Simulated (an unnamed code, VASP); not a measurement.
**SiS2: VASP beside the unnamed code**

File POSCAR:

```
SiS2
1.0
    3.2811377185      0.0000000000      0.0000000000
   -1.6405688592      2.8415486175      0.0000000000
    0.0000000000      0.0000000000      5.8925371097
Si S
1 2
Direct
    0.0000000000      0.0000000000      0.0000000000
    0.3333333333      0.6666666667      0.2228893851
    0.6666666667      0.3333333333      0.7771106149
```

INCAR.step1

```
PREC = Accurate ; ENCUT = 400
EDIFF = 1E-5 ; ISMEAR = 0
SIGMA = 0.01 ; LREAL = False
LASPH = True ; NELM = 120
ALGO = Normal ; ISIF = 2
LWAVE = True ; LCHARG = False
GGA = PE ; NBANDS = 15
GGA_COMPAT = False
```

Contents of INCAR.step2:

```
PREC = Accurate ; ENCUT = 400
EDIFF = 1E-6 ; ISMEAR = 0
SIGMA = 0.01 ; LREAL = False
LASPH = True ; NELM = 120
ALGO = Normal ; ISIF = 2
LWAVE = False ; LCHARG = False
GGA = PE ; LHFCALC = True
AEXX = 1.0 ; ALDAC = 0.0
AGGAC = 0.0 ; PRECFOCK = Normal
ISTART = 1 ; NBANDS = 15
GGA_COMPAT = False
```

Contents of KPOINTS:

```
regular mesh
0
Gamma
  6 6 4
```

Input for the unnamed code:

```yaml
crystal:
  lattice:
    - [3.2811377185, 0.0, 0.0]
    - [-1.6405688592, 2.8415486175, 0.0]
    - [0.0, 0.0, 5.8925371097]
  atoms:
    - { symbol: Si, position: [0.0, 0.0, 0.0] }
    - { symbol: S, position: [0.3333333333, 0.6666666667, 0.2228893851] }
    - { symbol: S, position: [0.6666666667, 0.3333333333, 0.7771106149] }
kpoints:
  mp_grid: { grid: [6, 6, 4] }
  band_path:
    path:
      - [0.0, 0.0, 0.0]
      - [0.5, 0.0, 0.0]
      - [0.3333333333, 0.3333333333, 0.0]
      - [0.0, 0.0, 0.5]
      - [0.5, 0.0, 0.5]
      - [0.3333333333, 0.3333333333, 0.5]
      - [0.0, 0.145833, -0.072917]
      - [0.0, 0.484375, 0.205729]
    npoints: 1
hamiltonian:
  xc: hf
scf:
  occupations: { method: fixed }
  n_extra_bands: 4
output:
  forces: true
  stress: true
  eigenvalues: true
  write_density: true
  write_potential: true
  elf: true
  volumetric_format: npy
```

Alike in both runs: task single point; functional HF; k mesh 6 × 6 × 4; no spin polarisation.

|  | VASP | unnamed code |
| --- | --- | --- |
| version | VASP 6.6.1 | unnamed code |
| potentials or method | VASP PAW PBE potentials, release 64 (Si, S) | plane waves, PAW |
| plane-wave cutoff (eV) | 400 | 420 |
| occupations | gaussian, width 0.01 eV | fixed |
| valence electrons in the cell | 16 | 16 |

The unnamed code gave:

```
gap on the k mesh at the Fermi level (eV)                     : 8.36
pressure (GPa)                                                : 1.4
traceless stress, the component that is largest in VASP (GPa) : -3.39
rms of the force components (eV/Å)                            : 0.404
```

Task: Which values does VASP return?

Result: gap on the k mesh at the Fermi level (eV): 8.35; pressure (GPa): 0.3; traceless stress, the component that is largest in VASP (GPa): -3.41; rms of the force components (eV/Å): 0.457.

VASP's potentials were made for PBE, not for HF. Atom by atom the forces differ by 0.052 eV/Å (rms over components). The unnamed code's warnings: stress exchange threshold loose, stress scf threshold loose.

Cost of the runs:

|  | VASP | unnamed code |
| --- | --- | --- |
| wall time | not given | 54 s |
| run on | 1 core | 2 threads |
| processor | Intel Xeon Platinum 8375C (Ice Lake) | Arm Neoverse V1 |
| launch command | `mpirun -np 1 vasp_std > vasp.out` | `dft run input.yaml --threads 2 --pin off --max-ram 2211MiB --backend cpu --events-out ev --progress --plain --runs-dir out` |

Each run was timed once on a shared host, so it is rough. A run may also have computed things that aren't shown. The unnamed code was a development build.
